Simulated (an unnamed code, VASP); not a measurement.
**SrO: VASP beside the unnamed code**

POSCAR

```
SrO
1.0
    0.0128490000      2.5698000000      2.5698000000
    2.5698000000      0.0128490000      2.5698000000
    2.5826490000      2.5826490000      0.0000000000
Sr O
1 1
Direct
    0.0000000000      0.0000000000      0.0000000000
    0.5000000000      0.5000000000      0.5000000000
```

File INCAR.step1:

```
PREC = Accurate
ENCUT = 520
ISMEAR = 0
SIGMA = 0.05
LREAL = False
LASPH = True
NELM = 100
NBANDS = 15
GGA = PE
ALGO = Normal
EDIFF = 1E-4
LWAVE = True
LCHARG = False
```

The input INCAR.step2:

```
PREC = Accurate
ENCUT = 520
EDIFF = 1E-7
ISMEAR = 0
SIGMA = 0.05
LREAL = False
LASPH = True
NELM = 100
ALGO = Normal
ISIF = 2
LWAVE = False
LCHARG = False
METAGGA = R2SCAN
LMIXTAU = True
NBANDS = 15
ISTART = 1
```

Contents of KPOINTS:

```
regular mesh
0
Gamma
  8 8 8
```

Input for the unnamed code:

```yaml
crystal:
  lattice:
    - [0.012849, 2.5698, 2.5698]
    - [2.5698, 0.012849, 2.5698]
    - [2.582649, 2.582649, 0.0]
  atoms:
    - { symbol: Sr, position: [0.0, 0.0, 0.0] }
    - { symbol: O, position: [0.5, 0.5, 0.5] }
basis:
  ecutwfc: 500
kpoints:
  mp_grid: { grid: [8, 8, 8] }
hamiltonian:
  xc: r2scan
scf:
  occupations: { method: gaussian, width: 0.05 }
output:
  forces: true
  stress: true
  eigenvalues: true
  write_density: true
  write_potential: true
  elf: true
  volumetric_format: npy
```

Change from the starting cell: strain +0.0100 x Voigt [0, 0, 0, 0, 0, 1], atoms carried along.

Alike in both runs: task single point; functional r2SCAN; k mesh 8 × 8 × 8; occupations gaussian, width 0.05 eV; no spin polarisation.

|  | VASP | unnamed code |
| --- | --- | --- |
| version | VASP 6.6.1 | unnamed code |
| potentials or method | VASP PAW PBE potentials, release 64 (Sr_sv, O) | scalar-relativistic, plane waves, PAW |
| plane-wave cutoff (eV) | 520 | 500 |
| valence electrons in the cell | 16 | 16 |

The unnamed code gave:

| Item | Value |
| --- | --- |
| gap on the k mesh at the Fermi level (eV) | 3.78 |
| least direct gap on the mesh (eV) | 3.85 |
| pressure (GPa) | 1.1 |
| traceless stress, the component that is largest in VASP (GPa) | -0.55 |

Q: Estimate VASP's values.

A: gap on the k mesh at the Fermi level (eV): 3.73; least direct gap on the mesh (eV): 3.81; pressure (GPa): 1.7; traceless stress, the component that is largest in VASP (GPa): -0.55.

VASP's potentials were made for PBE, not for r2SCAN. With one functional, cell and mesh, what is left measures potentials, basis and numerics.

How long it took:

|  | VASP | unnamed code |
| --- | --- | --- |
| wall time | not given | 6.3 s |
| run on | 1 core | 1 thread |
| processor | AMD EPYC 9R45 (Zen 5) | Arm Neoverse V2 |
| launch command | `mpirun -np 1 vasp_std > vasp.out` | `dft run input.yaml --threads 1 --pin off --max-ram 2560MiB --backend cpu --events-out ev --progress --plain --runs-dir out` |

Each time is that of a single run on a host shared with other jobs, which can slow it. A time includes anything else that the run computed. The unnamed code was a development build. These times show the scale of the cost.
